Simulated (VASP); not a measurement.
A run of VASP 6.6.1:

The input INCAR:

```
SYSTEM = Cl
PREC = Accurate
ENCUT = 500
EDIFF = 1E-6
ISMEAR = -1
SIGMA = 0.1
LREAL = .False.
LASPH = .True.
NELM = 120
ALGO = Normal
ISIF = 2
LWAVE = .False.
LCHARG = .False.
GGA = PE
NBANDS = 10
GGA_COMPAT = .False.
```

File KPOINTS:

```
regular mesh
0
Gamma
  18 18 18
  0 0 0
```

The input POSCAR:

```
Cl
1.0
    0.0000000000      1.8508919786      1.8508919786
    1.8508919786      0.0000000000      1.8508919786
    1.8508919786      1.8508919786      0.0000000000
Cl
1
Direct
    0.0000000000      0.0000000000      0.0000000000
```

Potentials or basis: VASP PAW PBE potentials, release 64 (Cl).

Run with:

```sh
$ cat potpaw_PBE.64/Cl/POTCAR > POTCAR
$ mpirun -np 1 vasp_std > vasp.out
```

Hardware: 1 thread of Intel Xeon 8481C, with other jobs on the host.

Question: Estimate the wall time of this run.

Answer: Run time: 12 s on 1 thread of Intel Xeon 8481C, with other jobs on the host, peak memory 0.14 GiB. Counts: scf iterations 11, k points 195.
